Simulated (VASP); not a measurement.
# SnTe2 (Fm-3m) in VASP: single point with PBE

Aim: the single point of SnTe2 with PBE.

Everything below comes from runs of VASP 6.6.1. Logs are shortened: lines on timing, memory, paths and dates and some standing lists are left out, and cuts for length are marked.

### Step 1. The cell of the first run

The structure is cubic, space group Fm-3m (No. 225). The conventional cell has a = 7.402 Å, b = 7.402 Å, c = 7.402 Å, α = 90.00°, β = 90.00°, γ = 90.00°. Sn (site symmetry m-3m) has 8 Te at 3.21 Å within 4.2 Å. Within 4.2 Å of Te (site symmetry -43m) lie 4 Sn at 3.21 Å and 6 Te at 3.70 Å.

### Step 2. Single point, PBE

INCAR

```
SYSTEM = SnTe2
ALGO = Normal
EDIFF = 1E-6
ENCUT = 500
GGA = PE
GGA_COMPAT = .FALSE.
ISIF = 2
ISMEAR = -1
LASPH = .TRUE.
LCHARG = .FALSE.
LREAL = .FALSE.
LWAVE = .FALSE.
NBANDS = 20
NELM = 120
PREC = Accurate
SIGMA = 0.02
```

KPOINTS

```
k-points
0
G
  6 6 6
  0 0 0
```

POSCAR

```
SnTe2
1.0
    0.0000000000      3.7010376722      3.7010376722
    3.7010376722      0.0000000000      3.7010376722
    3.7010376722      3.7010376722      0.0000000000
Sn Te
1 2
Direct
    0.0000000000      0.0000000000      0.0000000000
    0.2500000000      0.2500000000      0.2500000000
    0.7500000000      0.7500000000      0.7500000000
```

Potentials or basis: VASP PAW PBE potentials, release 64 (Sn_d, Te).

Started as:

```bash
$ cat potpaw_PBE.64/Sn_d/POTCAR potpaw_PBE.64/Te/POTCAR > POTCAR
$ mpirun -np 1 vasp_std > vasp.out
```

OUTCAR:

```text
SYSTEM = SnTe2
   EDIFF = 1E-6
   ENCUT = 500
   GGA = PE
   ISIF = 2
   ISMEAR = -1
   LASPH = .TRUE.
   LREAL = .FALSE.
   NELM = 120
   PREC = Accurate

 ion  position               nearest neighbor table
   1  0.000  0.000  0.000-   3 3.21   3 3.21   3 3.21   2 3.21   3 3.21   2 3.21   2 3.21   2 3.21

   2  0.250  0.250  0.250-   1 3.21   1 3.21   1 3.21   1 3.21
   3  0.750  0.750  0.750-   1 3.21   1 3.21   1 3.21   1 3.21

  LATTYP: Found a face centered cubic cell.
 ALAT       =     7.4020753444

  Lattice vectors:

 A1 = (   0.0000000000,   3.7010376722,   3.7010376722)
 A2 = (   3.7010376722,   0.0000000000,   3.7010376722)
 A3 = (   3.7010376722,   3.7010376722,   0.0000000000)

Analysis of symmetry for initial positions (statically):
=====================================================================
 Subroutine PRICEL returns:
 Original cell was already a primitive cell.

 Routine SETGRP: Setting up the symmetry group for a
 face centered cubic supercell.

 Subroutine GETGRP returns: Found 48 space group operations
 (whereof 48 operations were pure point group operations)
 out of a pool of 48 trial point group operations.

The static configuration has the point symmetry O_h .

Analysis of symmetry for dynamics (positions and initial velocities):
=====================================================================
 Subroutine PRICEL returns:
 Original cell was already a primitive cell.

 Routine SETGRP: Setting up the symmetry group for a
 face centered cubic supercell.

 Subroutine GETGRP returns: Found 48 space group operations
 (whereof 48 operations were pure point group operations)
 out of a pool of 48 trial point group operations.

The dynamic configuration has the point symmetry O_h .

 Subroutine INISYM returns: Found 48 space group operations
 (whereof 48 operations are pure point group operations),
 and found     1 'primitive' translations

----------------------------------------------------------------------------------------

                                     Primitive cell

  volume of cell :     101.3913

  direct lattice vectors                    reciprocal lattice vectors
     0.000000000  3.701037672  3.701037672    -0.135097247  0.135097247  0.135097247
     3.701037672  0.000000000  3.701037672     0.135097247 -0.135097247  0.135097247
     3.701037672  3.701037672  0.000000000     0.135097247  0.135097247 -0.135097247

  length of vectors
     5.234057671  5.234057671  5.234057671     0.233995296  0.233995296  0.233995296

  position of ions in fractional coordinates (direct lattice)
     0.000000000  0.000000000  0.000000000
     0.250000000  0.250000000  0.250000000
     0.750000000  0.750000000  0.750000000

  ion indices of the primitive-cell ions
   primitive index   ion index
                 1           1
                 2           2
                 3           3

----------------------------------------------------------------------------------------

 KPOINTS: k-points

Automatic generation of k-mesh.
 Grid dimensions read from file:
 generate k-points for:    6    6    6

 Generating k-lattice:

  Cartesian coordinates                     Fractional coordinates (reciprocal lattice)
    -0.022516208  0.022516208  0.022516208     0.166666667  0.000000000  0.000000000
     0.022516208 -0.022516208  0.022516208     0.000000000  0.166666667  0.000000000
     0.022516208  0.022516208 -0.022516208     0.000000000  0.000000000  0.166666667

  Length of vectors
     0.038999216  0.038999216  0.038999216

  Shift w.r.t. Gamma in fractional coordinates (k-lattice)
     0.000000000  0.000000000  0.000000000

 Subroutine IBZKPT returns following result:
 ===========================================

 Found     16 irreducible k-points:

 Following reciprocal coordinates:
            Coordinates               Weight
  0.000000  0.000000  0.000000      1.000000
  0.166667  0.000000  0.000000      8.000000
  0.333333  0.000000  0.000000      8.000000
  0.500000  0.000000  0.000000      4.000000
  0.166667  0.166667  0.000000      6.000000
  0.333333  0.166667  0.000000     24.000000
[... 8 lines left out ...]
 -0.333333  0.333333  0.166667     24.000000
 -0.333333  0.500000  0.166667     12.000000
   k-points           NKPTS =     16   k-points in BZ     NKDIM =     16   number of bands    NBANDS=     20
   number of dos      NEDOS =    301   number of ions     NIONS =      3
   total plane-waves  NPLWV =  64000
   dimension x,y,z NGX =    40 NGY =   40 NGZ =   40
   dimension x,y,z NGXF=    80 NGYF=   80 NGZF=   80
   ions per type =               1   2
   NGX,Y,Z   is equivalent  to a cutoff of  12.70, 12.70, 12.70 a.u.
   NGXF,Y,Z  is equivalent  to a cutoff of  25.41, 25.41, 25.41 a.u.
 SYSTEM =  SnTe2
   PREC   = accura    normal or accurate (medium, high low for compatibility)
   ISTART =      0    job   : 0-new  1-cont  2-samecut
   ICHARG =      2    charge: 1-file 2-atom 10-const
   ISPIN  =      1    spin polarized calculation?
   LNONCOLLINEAR =      F non collinear calculations
   LSORBIT =      F    spin-orbit coupling
   LASPH  =      T    aspherical Exc in radial PAW
   ENCUT  =  500.0 eV  36.75 Ry    6.06 a.u.   9.54  9.54  9.54*2*pi/ulx,y,z
   NELM   =    120;   NELMIN=  2; NELMDL= -5     # of ELM steps
   EDIFF  = 0.1E-05   stopping-criterion for ELM
   LREAL  =      F    real-space projection
   EDIFFG = 0.1E-04   stopping-criterion for IOM
   NSW    =      0    number of steps for IOM
   IBRION =     -1    ionic relax: 0-MD 1-quasi-New 2-CG
   NFREE  =      0    steps in history (QN), initial steepest desc. (CG)
   ISIF   =      2    stress and relaxation
   ISYM   =      2    0-nonsym 1-usesym 2-fastsym
   POTIM  = 0.5000    time-step for ionic-motion
   TEBEG  =    0.0;   TEEND  =   0.0 temperature during run
   PSTRESS=    0.0 pullay stress
   NELECT =      26.0000    total number of electrons
   NUPDOWN=      -1.0000    fix difference up-down
   EMIN   =  10.00;   EMAX   =-10.00  energy-range for DOS
   EFERMI =   0.00;   METHOD = LEGACY
   ISMEAR =    -1;   SIGMA  =   0.02  broadening in eV -4-tet -1-fermi 0-gaus
   EFERMI_NEDOS =   21; number of points for ismear=-14 and -15
   IALGO  =     38    algorithm
   IMIX   =      4    mixing-type and parameters
     AMIX     =   0.40;   BMIX     =  1.00
     AMIX_MAG =   1.60;   BMIX_MAG =  1.00
  volume/ion in A,a.u.               =      33.80       228.07
  Fermi-wavevector in a.u.,A,eV,Ry     =   1.040078  1.965462 14.718260  1.081762
  Thomas-Fermi vector in A             =   2.174637
   LORBIT       =      0    0 simple, 1 ext, 2 COOP (PROOUT), +10 PAW based schemes
   GGA     = PE    functional components
   LHFCALC =     F    Hartree Fock is set to
   AEXX    =    0.0000 exact exchange contribution
   IVDW    =     0    specifies the selected vdW correction
   LEPSILON=     F    determine dielectric tensor
   LRPA    =     F    only Hartree local field effects (RPA)
 non-spin polarized calculation
  energy-cutoff  :      500.00
  volume of cell :      101.39
 maximum number of plane-waves:      2637
 NGX is ok and might be reduce to    40

 number of electron      26.0000004 magnetization

 Free energy of the ion-electron system (eV)
  ---------------------------------------------------
  ext. energy  EPLUGINS =         0.00000000
  ---------------------------------------------------
  free energy    TOTEN  =        -9.75340970 eV

  energy without entropy =       -9.74901236  energy(sigma->0) =       -9.75121103

 E-fermi :   5.5567     XC(G=0):  -9.0771

 val. band max:        5.5338609086   @ k =   0.5000   0.3333   0.0000
 cond. band min:       5.6015562996   @ k =   0.3333   0.3333   0.0000
 fundamental gap:      0.0676953911
 Fermi energy:         5.5567434921

 k-point     1 :       0.0000    0.0000    0.0000
  band No.  band energies     occupation
      1     -15.7877      2.00000
      2     -15.7877      2.00000
      3     -15.7877      2.00000
      4     -15.7768      2.00000
      5     -15.7768      2.00000
      6      -6.8066      2.00000
[... 12 lines left out ...]
     19      10.3324      0.00000
     20      11.2071      0.00000

 k-point     2 :       0.1667    0.0000    0.0000
  band No.  band energies     occupation
      1     -15.7882      2.00000
      2     -15.7873      2.00000
      3     -15.7873      2.00000
      4     -15.7768      2.00000
      5     -15.7768      2.00000
      6      -6.6370      2.00000
[... 12 lines left out ...]
     19      11.0282      0.00000
     20      11.9550      0.00000

 k-point     3 :       0.3333    0.0000    0.0000
  band No.  band energies     occupation
      1     -15.7892      2.00000
      2     -15.7865      2.00000
      3     -15.7865      2.00000
      4     -15.7767      2.00000
      5     -15.7767      2.00000
      6      -6.1513      2.00000
[... 12 lines left out ...]
     19      12.3386      0.00000
     20      12.3386      0.00000

 k-point     4 :       0.5000    0.0000    0.0000
  band No.  band energies     occupation
      1     -15.7897      2.00000
      2     -15.7862      2.00000
      3     -15.7862      2.00000
      4     -15.7766      2.00000
      5     -15.7766      2.00000
      6      -5.5150      2.00000
[... 12 lines left out ...]
     19      11.9443      0.00000
     20      11.9443      0.00000

 k-point     5 :       0.1667    0.1667    0.0000
  band No.  band energies     occupation
      1     -15.7888      2.00000
      2     -15.7869      2.00000
      3     -15.7869      2.00000
      4     -15.7770      2.00000
      5     -15.7766      2.00000
      6      -6.5843      2.00000
[... 12 lines left out ...]
     19      11.3918      0.00000
     20      12.4184      0.00000
[... 169 lines left out ...]
      6      -5.6073      2.00000
[... 12 lines left out ...]
     19      11.8521      0.00000
     20      13.0240      0.00000

 k-point    14 :       0.5000    0.3333    0.1667
  band No.  band energies     occupation
      1     -15.7896      2.00000
      2     -15.7867      2.00000
      3     -15.7855      2.00000
      4     -15.7771      2.00000
      5     -15.7764      2.00000
      6      -5.8084      2.00000
[... 12 lines left out ...]
     19      12.3610      0.00000
     20      13.2809      0.00000

 k-point    15 :      -0.3333    0.3333    0.1667
  band No.  band energies     occupation
      1     -15.7887      2.00000
      2     -15.7879      2.00000
      3     -15.7851      2.00000
      4     -15.7770      2.00000
      5     -15.7765      2.00000
      6      -5.2915      2.00000
[... 12 lines left out ...]
     19      12.8329      0.00000
     20      13.4146      0.00000

 k-point    16 :      -0.3333    0.5000    0.1667
  band No.  band energies     occupation
      1     -15.7903      2.00000
      2     -15.7865      2.00000
      3     -15.7846      2.00000
      4     -15.7773      2.00000
      5     -15.7763      2.00000
      6      -5.4153      2.00000
[... 12 lines left out ...]
     19      12.9112      0.00000
     20      12.9381      0.00000

------------------------ aborting loop because EDIFF is reached ----------------------------------------

  FORCE on cell =-STRESS in cart. coord.  units (eV):
  Direction    XX          YY          ZZ          XY          YZ          ZX
  --------------------------------------------------------------------------------------
  -------------------------------------------------------------------------------------
  Total        0.3251345      0.3251345      0.3251345      0.0000000     -0.0000000      0.0000000
  in kB        5.1377520      5.1377520      5.1377520      0.0000000     -0.0000000      0.0000000
  external PRESSURE =       5.1377520 kB  Pullay stress =       0.0000000 kB

 VOLUME and BASIS-vectors are now :
 -----------------------------------------------------------------------------
  energy-cutoff  :      500.00
  volume of cell :      101.39
      direct lattice vectors                 reciprocal lattice vectors
     0.000000000  3.701037672  3.701037672    -0.135097247  0.135097247  0.135097247
     3.701037672  0.000000000  3.701037672     0.135097247 -0.135097247  0.135097247
     3.701037672  3.701037672  0.000000000     0.135097247  0.135097247 -0.135097247

 POSITION                                       TOTAL-FORCE (eV/Angst)
 -----------------------------------------------------------------------------------
      0.00000      0.00000      0.00000         0.000000      0.000000      0.000000
      1.85052      1.85052      1.85052        -0.000000     -0.000000     -0.000000
      5.55156      5.55156      5.55156         0.000000      0.000000      0.000000
 -----------------------------------------------------------------------------------
    total drift:                               -0.000000      0.000000      0.000000

  FREE ENERGIE OF THE ION-ELECTRON SYSTEM (eV)
  ---------------------------------------------------
  free  energy   TOTEN  =        -9.7534097014 eV

  energy  without entropy=       -9.7490123599  energy(sigma->0) =       -9.75121103
```

Wall time 20 s (1 thread of Intel Xeon 8481C, shared host); peak memory 0.25 GiB.

What came out:

```
Free energy            : -9.7534 eV
Pressure               : 0.5 GPa
Band gap on the k mesh : zero (bands 13 and 14 overlap by 2.01 eV)
```

Levels at points of the mesh, in eV from the Fermi level:
```csv
k point,band 10,band 11,band 12,band 13,band 14,band 15,band 16,band 17
"(0.00, 0.00, 0.00)",-2.64,-2.64,-1.41,-1.41,-1.41,1.61,1.61,1.61
"(0.50, 0.00, 0.00)",-2.96,-2.48,-1.87,-1.87,0.69,3.21,3.21,4.47
"(0.50, 0.50, 0.00)",-4.28,-1.67,0.47,0.47,1.09,2.13,4.14,4.14
```

Caveat: the structure was generated, so it needn't be the stable form of SnTe2; spin-orbit coupling is left out, which moves the levels of the heavy elements.

The gap in the log of VASP goes by the Fermi energy; the results here count the filled bands.